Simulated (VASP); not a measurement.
# ZnS (P6_3mc) in VASP: single point with PBE

Aim: the single point of ZnS with PBE.

Everything below comes from runs of VASP 6.6.1. Logs are shortened: lines on timing, memory, paths and dates and some standing lists are left out, and cuts for length are marked.

## Step 1: The cell of the first run

It takes space group P6_3mc (No. 186, hexagonal). Conventional cell: a = 3.823 Å, b = 3.823 Å, c = 12.520 Å, α = 90.00°, β = 90.00°, γ = 120.00°. Zn (site symmetry 3m) has 4 S at 2.34 to 2.35 Å within 3.1 Å. Zn (site symmetry 3m) has 4 S at 2.34 to 2.35 Å within 3.1 Å. S (site symmetry 3m) has 4 Zn at 2.34 to 2.35 Å within 3.1 Å. S (site symmetry 3m) has 4 Zn at 2.34 to 2.35 Å within 3.1 Å.

## Step 2: Single point, PBE

Input file INCAR:

```
  PREC = Accurate
  ENCUT = 500
  EDIFF = 1E-6
  ISMEAR = 0
  SIGMA = 0.1
  LREAL = F
  LASPH = T
  NELM = 120
  ALGO = Normal
  ISIF = 2
  LWAVE = F
  LCHARG = F
  GGA = PE
  NBANDS = 46
  GGA_COMPAT = F
```

Input file KPOINTS:

```
Automatic mesh
0
Gamma
  6 6 2
```

Input file POSCAR:

```
ZnS
1.0
    3.8227020304      0.0000000000      0.0000000000
   -1.9113510152      3.3105570694      0.0000000000
    0.0000000000      0.0000000000     12.5200000000
Zn S
4 4
Direct
    0.0000000000      0.0000000000      0.0000000000
    0.0000000000      0.0000000000      0.5000000000
    0.3333333333      0.6666666667      0.2500000000
    0.6666666667      0.3333333333      0.7500000000
    0.0000000000      0.0000000000      0.1875000000
    0.0000000000      0.0000000000      0.6875000000
    0.3333333333      0.6666666667      0.4375000000
    0.6666666667      0.3333333333      0.9375000000
```

Potentials or basis: VASP PAW PBE potentials, release 64 (Zn, S).

Started as:

```sh
cat potpaw_PBE.64/Zn/POTCAR potpaw_PBE.64/S/POTCAR > POTCAR
mpirun -np 1 vasp_std > vasp.out
```

OUTCAR:

```text
PREC = Accurate
   ENCUT = 500
   EDIFF = 1E-6
   ISMEAR = 0
   LREAL = F
   LASPH = T
   NELM = 120
   ISIF = 2
   GGA = PE

 ion  position               nearest neighbor table
   1  0.000  0.000  0.000-   8 2.34   8 2.34   8 2.34   5 2.35
   2  0.000  0.000  0.500-   7 2.34   7 2.34   7 2.34   6 2.35
   3  0.333  0.667  0.250-   5 2.34   5 2.34   5 2.34   7 2.35
   4  0.667  0.333  0.750-   6 2.34   6 2.34   6 2.34   8 2.35
   5  0.000  0.000  0.188-   3 2.34   3 2.34   3 2.34   1 2.35
   6  0.000  0.000  0.688-   4 2.34   4 2.34   4 2.34   2 2.35
   7  0.333  0.667  0.438-   2 2.34   2 2.34   2 2.34   3 2.35
   8  0.667  0.333  0.938-   1 2.34   1 2.34   1 2.34   4 2.35

  LATTYP: Found a hexagonal cell.
 ALAT       =     3.8227020304
 C/A-ratio  =     3.2751702593

  Lattice vectors:

 A1 = (   3.8227020304,   0.0000000000,   0.0000000000)
 A2 = (  -1.9113510152,   3.3105570694,   0.0000000000)
 A3 = (   0.0000000000,   0.0000000000,  12.5200000000)

Analysis of symmetry for initial positions (statically):
=====================================================================
 Subroutine PRICEL returns:
 Original cell was already a primitive cell.

 Routine SETGRP: Setting up the symmetry group for a
 hexagonal supercell.

 Subroutine GETGRP returns: Found 12 space group operations
 (whereof  6 operations were pure point group operations)
 out of a pool of 24 trial point group operations.

The static configuration has the point symmetry C_3v.
 The point group associated with its full space group is C_6v.

Analysis of symmetry for dynamics (positions and initial velocities):
=====================================================================
 Subroutine PRICEL returns:
 Original cell was already a primitive cell.

 Routine SETGRP: Setting up the symmetry group for a
 hexagonal supercell.

 Subroutine GETGRP returns: Found 12 space group operations
 (whereof  6 operations were pure point group operations)
 out of a pool of 24 trial point group operations.

The dynamic configuration has the point symmetry C_3v.
 The point group associated with its full space group is C_6v.

 Subroutine INISYM returns: Found 12 space group operations
 (whereof  6 operations are pure point group operations),
 and found     1 'primitive' translations

----------------------------------------------------------------------------------------

                                     Primitive cell
[... 97 lines left out ...]
   NFREE  =      0    steps in history (QN), initial steepest desc. (CG)
   ISIF   =      2    stress and relaxation
   ISYM   =      2    0-nonsym 1-usesym 2-fastsym
   POTIM  = 0.5000    time-step for ionic-motion
   TEBEG  =    0.0;   TEEND  =   0.0 temperature during run
   PSTRESS=    0.0 pullay stress
   NELECT =      72.0000    total number of electrons
   NUPDOWN=      -1.0000    fix difference up-down
   EMIN   =  10.00;   EMAX   =-10.00  energy-range for DOS
   EFERMI =   0.00;   METHOD = LEGACY
   ISMEAR =     0;   SIGMA  =   0.10  broadening in eV -4-tet -1-fermi 0-gaus
   EFERMI_NEDOS =   21; number of points for ismear=-14 and -15
   IALGO  =     38    algorithm
   IMIX   =      4    mixing-type and parameters
     AMIX     =   0.40;   BMIX     =  1.00
     AMIX_MAG =   1.60;   BMIX_MAG =  1.00
  volume/ion in A,a.u.               =      19.81       133.65
  Fermi-wavevector in a.u.,A,eV,Ry     =   1.258617  2.378442 21.553229  1.584118
  Thomas-Fermi vector in A             =   2.392218
   LORBIT       =      0    0 simple, 1 ext, 2 COOP (PROOUT), +10 PAW based schemes
   GGA     = PE    functional components
   LHFCALC =     F    Hartree Fock is set to
   AEXX    =    0.0000 exact exchange contribution
   IVDW    =     0    specifies the selected vdW correction
   LEPSILON=     F    determine dielectric tensor
   LRPA    =     F    only Hartree local field effects (RPA)
 non-spin polarized calculation
 Gauss-broadening in eV      SIGMA  =   0.10
  energy-cutoff  :      500.00
  volume of cell :      158.44
 maximum number of plane-waves:      4041
 NGX is ok and might be reduce to    28

 number of electron      71.9999983 magnetization

 Free energy of the ion-electron system (eV)
  ---------------------------------------------------
  ext. energy  EPLUGINS =         0.00000000
  ---------------------------------------------------
  free energy    TOTEN  =       -27.37676089 eV

  energy without entropy =      -27.37676089  energy(sigma->0) =      -27.37676089

 E-fermi :   2.5239     XC(G=0):  -9.6078

 val. band max:        2.0800720211   @ k =   0.0000   0.0000   0.0000
 cond. band min:       4.2115835233   @ k =   0.0000   0.0000   0.0000
 fundamental gap:      2.1315115022
 Fermi energy:         2.5238534514

 k-point     1 :       0.0000    0.0000    0.0000
  band No.  band energies     occupation
      1     -11.0457      2.00000
      2     -10.6320      2.00000
      3     -10.6203      2.00000
      4     -10.1260      2.00000
      5      -4.2450      2.00000
      6      -4.2413      2.00000
[... 675 lines left out ...]
     45       9.5612      0.00000
     46       9.5612      0.00000

------------------------ aborting loop because EDIFF is reached ----------------------------------------

  FORCE on cell =-STRESS in cart. coord.  units (eV):
  Direction    XX          YY          ZZ          XY          YZ          ZX
  --------------------------------------------------------------------------------------
  -------------------------------------------------------------------------------------
  Total        1.5128395      1.5128395      1.3450553      0.0000000      0.0000000      0.0000000
  in kB       15.2977509     15.2977509     13.6011257      0.0000000      0.0000000      0.0000000
  external PRESSURE =      14.7322092 kB  Pullay stress =       0.0000000 kB

 VOLUME and BASIS-vectors are now :
 -----------------------------------------------------------------------------
  energy-cutoff  :      500.00
  volume of cell :      158.44
      direct lattice vectors                 reciprocal lattice vectors
     3.822702030  0.000000000  0.000000000     0.261595069  0.151031983  0.000000000
    -1.911351015  3.310557069  0.000000000     0.000000000  0.302063967  0.000000000
     0.000000000  0.000000000 12.520000000     0.000000000  0.000000000  0.079872204

 POSITION                                       TOTAL-FORCE (eV/Angst)
 -----------------------------------------------------------------------------------
      0.00000      0.00000      0.00000        -0.000000     -0.000000      0.023897
      0.00000      0.00000      6.26000         0.000000     -0.000000      0.023897
     -0.00000      2.20704      3.13000        -0.000000     -0.000000      0.009069
      1.91135      1.10352      9.39000         0.000000      0.000000      0.009069
      0.00000      0.00000      2.34750        -0.000000     -0.000000     -0.044503
      0.00000      0.00000      8.60750         0.000000     -0.000000     -0.044503
     -0.00000      2.20704      5.47750         0.000000     -0.000000      0.011538
      1.91135      1.10352     11.73750         0.000000     -0.000000      0.011538
 -----------------------------------------------------------------------------------
    total drift:                               -0.000001     -0.000002     -0.000424

  FREE ENERGIE OF THE ION-ELECTRON SYSTEM (eV)
  ---------------------------------------------------
  free  energy   TOTEN  =       -27.3767608875 eV

  energy  without entropy=      -27.3767608875  energy(sigma->0) =      -27.37676089
```

stdout:

```text
POSCAR found type information on POSCAR ZnS
 POSCAR found :  2 types and       8 ions
 scaLAPACK will be used
 LDA part: xc-table for (Slater+PW92), standard interpolation
 POSCAR, INCAR and KPOINTS ok, starting setup
 FFT: planning ... GRIDC
 FFT: planning ... GRID_SOFT
 FFT: planning ... GRID
 WAVECAR not read
 entering main loop
```

Run time: 2.1 min. Hardware: 1 thread of Intel Xeon 8481C, shared host; peak memory 0.29 GiB.

Results:

- Free energy: -27.3768 eV
- Pressure: 1.5 GPa
- Largest force: 0.045 eV/Å
- Band gap on the k mesh: 2.13 eV

Forces on the atoms (eV/Å):
```
Zn   0.000  0.000  0.024
Zn   0.000  0.000  0.024
Zn   0.000  0.000  0.009
Zn   0.000  0.000  0.009
S    0.000  0.000 -0.045
S    0.000  0.000 -0.045
S    0.000  0.000  0.012
S    0.000  0.000  0.012
```

PBE gaps usually lie below the measured ones, often by a third to a half.
